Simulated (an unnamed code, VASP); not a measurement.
## CeO2 in VASP and in the unnamed code

The input POSCAR:

```
CeO2
1.0
    0.0000000000      2.7413512525      2.7413512525
    2.7413512525      0.0000000000      2.7413512525
    2.7413512525      2.7413512525      0.0000000000
Ce O
1 2
Direct
    0.0000000000      0.0000000000      0.0000000000
    0.2500000000      0.2500000000      0.2500000000
    0.7500000000      0.7500000000      0.7500000000
```

The input INCAR.step1:

```
ALGO = Normal ; EDIFF = 1E-4
ENCUT = 520 ; GGA = PE
ISMEAR = -1 ; LASPH = T
LCHARG = F ; LREAL = F
LWAVE = T ; NBANDS = 19
NELM = 60 ; PREC = Accurate
SIGMA = 0.1
```

File INCAR.step2:

```
ALGO = Normal ; EDIFF = 1E-6
ENCUT = 520 ; ISIF = 2
ISMEAR = -1 ; ISTART = 1
LASPH = T ; LCHARG = F
LMIXTAU = T ; LREAL = F
LWAVE = F ; METAGGA = R2SCAN
NBANDS = 19 ; NELM = 60
PREC = Accurate ; SIGMA = 0.1
```

Contents of KPOINTS:

```
k-points
0
Gamma
  11 11 11
```

Input for the unnamed code:

```yaml
crystal:
  lattice:
    - [0.0, 2.741351252454, 2.741351252454]
    - [2.741351252454, 0.0, 2.741351252454]
    - [2.741351252454, 2.741351252454, 0.0]
  atoms:
    - { symbol: Ce, position: [0, 0, 0] }
    - { symbol: O, position: [0.25, 0.25, 0.25] }
    - { symbol: O, position: [0.75, 0.75, 0.75] }
kpoints:
  mp_grid: { grid: [11, 11, 11] }
hamiltonian:
  xc: r2scan
  pseudopotentials: { kind: paw }
scf:
  occupations: { method: fermi_dirac, width: 0.1 }
output:
  forces: true
  stress: true
```

Alike in both runs: task single point; functional r2SCAN; k mesh 11 × 11 × 11; occupations fermi-dirac, width 0.1 eV; no spin polarisation.

```csv
,VASP,unnamed code
version,VASP 6.6.1,unnamed-code development build
potentials or method,"VASP PAW PBE potentials, release 64 (Ce, O), cutoff 520 eV","plane waves, PAW datasets (generated soft set 1)"
valence electrons in the cell,24,24
```

```tsv
	VASP	unnamed code	unnamed code less VASP
gap on the k mesh at the Fermi level (eV)	2.09	2.09	+0.003
```

VASP's potentials were made for PBE, not for r2SCAN. The functional is the same, so the differences come from potentials, cutoffs and numerics.

Spin-orbit coupling is off throughout.

Command: `mpirun -np 1 vasp_std > vasp.out`.
